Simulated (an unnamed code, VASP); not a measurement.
NiHgP in VASP and in the unnamed code

```
CELL_PARAMETERS angstrom
3.85279 0.00000 0.00000
0.00000 3.85279 0.00000
0.00000 0.00000 4.19784
ATOMIC_POSITIONS crystal
Ni 0.50000 0.50000 0.50000
Hg 0.00000 0.00000 0.00000
P 0.50000 0.50000 0.00000
```

Change from the starting cell: species swapped into the HoCoC type (P4/mmm, No. 123).

Alike in both runs: functional PBE; k mesh 12 × 12 × 12; occupations gaussian, width 0.1 eV; no spin polarisation.

The unnamed code relaxed the structure, and its values are those at the end. VASP's run is a single point on that final structure, the one shown.

|  | VASP | unnamed code |
| --- | --- | --- |
| version | VASP 6.6.1 | unnamed code |
| potentials or method | VASP PAW PBE potentials, release 64 (Ni, Hg, P) | scalar-relativistic, plane waves, PAW |
| plane-wave cutoff (eV) | 520 | 420 |
| valence electrons in the cell | 27 | 43 |

```tsv
	VASP	unnamed code	unnamed code less VASP
gap on the k mesh at the Fermi level (eV)	none	none	-
pressure (GPa)	0.3	0.0	-0.30
```

A gap of «none» marks a metal or a gap that the smearing closes. VASP's potentials hold 27 valence electrons a cell and the unnamed code's 43, so a difference there can come from the potentials and not from the codes.

Spin-orbit coupling is off throughout.

How long it took:

- unnamed code: 59 s of wall time on 1 thread of an Arm Neoverse V1, started by `dft run input.yaml --threads 1 --pin off --max-ram 2560MiB --backend cpu --events-out ev --progress --plain --runs-dir out`.

Each run was timed once on a host shared with other jobs, which can slow it. The unnamed code's time covers its whole relaxation, of 3 steps. The unnamed code was a development build.
